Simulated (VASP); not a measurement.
MgO:

```
Mg O
1.0
     0.00000    2.10217    2.10217
     2.10217    0.00000    2.10217
     2.10217    2.10217    0.00000
Mg O
1 1
Direct
  0.00000 0.00000 0.00000
  0.50000 0.50000 0.50000
```

Base run:

```yaml
Program: VASP 6.6.1
Functional: r2SCANh
Potentials_or_basis: VASP PAW PBE potentials, release 64 (Mg, O)
Cutoff: 520 eV
k_mesh: 8 × 8 × 8
Occupations: gaussian, width 0.01 eV
Spin: no spin polarisation
```

Its results: band gap on the k mesh 6.52 eV; pressure -2.4 GPa.

Q: The run is repeated on the same cell with these changes: functional from r2SCANh to HF; share of exact exchange from 0.1 to 1. What comes out?

A: Band gap on the k mesh 15.55 eV; pressure -1.6 GPa.

Caveats: the PAW data sets were made with another functional, which shifts forces and pressure a little.

Wall-clock times with 2 atoms in the input: HF single point, 33 min; r2SCANh single point, 33 min. They ran on one MPI rank of Intel Xeon Platinum 8488C (Sapphire Rapids). This isn't a like-for-like benchmark. The hosts were shared, so the times are rough.
